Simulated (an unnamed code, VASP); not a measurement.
Two plane-wave programs on GaN

```
CELL_PARAMETERS angstrom
2.69555 0.00000 0.00000
0.00000 2.69555 0.00000
0.00000 0.00000 2.69555
ATOMIC_POSITIONS crystal
Ga 0.00000 0.00000 0.00000
N 0.50000 0.50000 0.50000
```

Alike in both runs: task single point; functional r2SCAN; k mesh 6 × 6 × 6; occupations fermi-dirac, width 0.2 eV; no spin polarisation.

```csv
,VASP,unnamed code
version,VASP 6.6.1,unnamed code
potentials or method,"VASP PAW PBE potentials, release 64 (Ga_d, N)",plane waves
plane-wave cutoff (eV),660,500
valence electrons in the cell,18,18
```

The unnamed code gave:

```
pressure (GPa) : 1.1
```

Task: Which values does VASP return?

Result: Pressure (GPa): 1.8.

VASP's potentials were made for PBE, not for r2SCAN. With one functional, cell and mesh, what is left measures potentials, basis and numerics.

The k mesh is coarse, so the values compare programs but aren't converged.

Run times:

|  | VASP | unnamed code |
| --- | --- | --- |
| wall time | not given | 3.3 s |
| run on | 1 core | 4 threads |
| processor | Intel Xeon 8259CL | not recorded |
| launch command | `mpirun -np 1 vasp_std > vasp.out` | `dft run input.yaml --threads 4 --pin off --max-ram 3686MiB --backend cpu --events-out ev --progress --plain --runs-dir out` |

Each run was timed once on a host shared with other jobs, which can slow it. A time includes anything else that the run computed. The unnamed code was a development build.
